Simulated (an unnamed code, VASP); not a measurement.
## Two plane-wave programs on KLu2Al3

The input INCAR:

```
PREC = Accurate ; ENCUT = 600
EDIFF = 1E-6 ; ISMEAR = 0
SIGMA = 0.1 ; LREAL = False
LASPH = True ; NELM = 120
ALGO = Normal ; ISIF = 2
LWAVE = False ; LCHARG = False
GGA = PE ; NBANDS = 43
GGA_COMPAT = False
```

The input KPOINTS:

```
regular mesh
0
Gamma
  6 6 4
```

The input POSCAR:

```
KLu2Al3
1.0
    5.6646374600      0.0000000000      0.0000000000
   -2.8323187300      4.9057199400      0.0000000000
    0.0000000000      0.0000000000      4.6019456800
K Lu Al
1 2 3
Direct
    0.0000000000      0.0000000000      0.0000000000
    0.3333333300      0.6666666700      0.0000000000
    0.6666666700      0.3333333300      0.0000000000
    0.5000000000      0.0000000000      0.5000000000
    0.5000000000      0.5000000000      0.5000000000
    0.0000000000      0.5000000000      0.5000000000
```

Input for the unnamed code:

```yaml
crystal:
  lattice:
    - [5.66463746, 0.0, 0.0]
    - [-2.83231873, 4.90571994, 0.0]
    - [0.0, 0.0, 4.60194568]
  atoms:
    - { symbol: K, position: [0.0, 0.0, 0.0] }
    - { symbol: Lu, position: [0.33333333, 0.66666667, 0.0] }
    - { symbol: Lu, position: [0.66666667, 0.33333333, 0.0] }
    - { symbol: Al, position: [0.5, 0.0, 0.5] }
    - { symbol: Al, position: [0.5, 0.5, 0.5] }
    - { symbol: Al, position: [0.0, 0.5, 0.5] }
basis:
  ecutwfc: 420
kpoints:
  mp_grid: { grid: [6, 6, 4] }
hamiltonian:
  xc: pbe
scf:
  occupations: { method: gaussian, width: 0.1 }
  lower_state_search: "off"
output:
  forces: true
  stress: true
  eigenvalues: true
```

Change from the starting cell: species swapped into the LaAl2Ag3 type (P6/mmm, No. 191).

Alike in both runs: task single point; functional PBE; k mesh 6 × 6 × 4; occupations gaussian, width 0.1 eV; no spin polarisation.

|  | VASP | unnamed code |
| --- | --- | --- |
| version | VASP 6.6.1 | unnamed code |
| potentials or method | VASP PAW PBE potentials, release 64 (K_sv, Lu, Al) | scalar-relativistic, plane waves, PAW |
| plane-wave cutoff (eV) | 600 | 420 |
| valence electrons in the cell | 68 | 68 |

The unnamed code gave:

| Property | Result |
| --- | --- |
| gap on the k mesh at the Fermi level (eV) | none |
| pressure (GPa) | 15.7 |
| traceless stress, the component that is largest in VASP (GPa) | 4.30 |

Question: Estimate VASP's values.

Answer: gap on the k mesh at the Fermi level (eV): none; pressure (GPa): 16.0; traceless stress, the component that is largest in VASP (GPa): 4.37.

A gap of «none» marks a metal or a gap that the smearing closes. The functional is the same, so the differences come from potentials, cutoffs and numerics.

Neither program's run includes spin-orbit coupling.

Cost of the runs:

- unnamed code: 17 s of wall time on 1 thread of an Arm Neoverse N1, started by `dft run input.yaml --threads 1 --pin off --max-ram 2560MiB --backend cpu --events-out ev --progress --plain --runs-dir out`.

Each time is that of a single run on a shared host, so it is rough. A time includes anything else that the run computed. The unnamed code was a development build. These times show the scale of the cost.
